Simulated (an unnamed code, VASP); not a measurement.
**CsBr: VASP beside the unnamed code**

```
Cs Br
1.0
     4.31960    0.00000    0.00000
     0.00000    4.31960    0.00000
     0.00000    0.00000    4.31960
Cs Br
1 1
Direct
  0.00000 0.00000 0.00000
  0.50000 0.50000 0.50000
```

Alike in both runs: task single point; functional PBE0; k mesh 4 × 4 × 4; no spin polarisation.

```csv
,VASP,unnamed code
version,VASP 6.6.1,unnamed code
potentials or method,"VASP PAW PBE potentials, release 64 (Cs_sv, Br)","plane waves, PAW"
plane-wave cutoff (eV),400,420
occupations,"gaussian, width 0.01 eV",fixed
valence electrons in the cell,16,16
```

The unnamed code gave:

* gap on the k mesh at the Fermi level (eV): 6.31
* pressure (GPa): 0.3

Task: What did VASP give for the same quantities?

Result: gap on the k mesh at the Fermi level (eV): 6.31; pressure (GPa): 0.2.

The unnamed code's warnings: stress exchange threshold loose, stress scf threshold loose.

Spin-orbit coupling is off throughout.

How long it took:

|  | VASP | unnamed code |
| --- | --- | --- |
| wall time | not given | 42 s |
| run on | 1 core | 2 threads |
| processor | Intel Xeon 8259CL | not recorded |
| launch command | `mpirun -np 1 vasp_std > vasp.out` | `dft run input.yaml --threads 2 --pin off --max-ram 2211MiB --backend cpu --events-out ev --progress --plain --runs-dir out` |

Each time is that of a single run on a host shared with other jobs, which can slow it. A run may also have computed things that aren't shown. The unnamed code was a development build. These times show the scale of the cost.
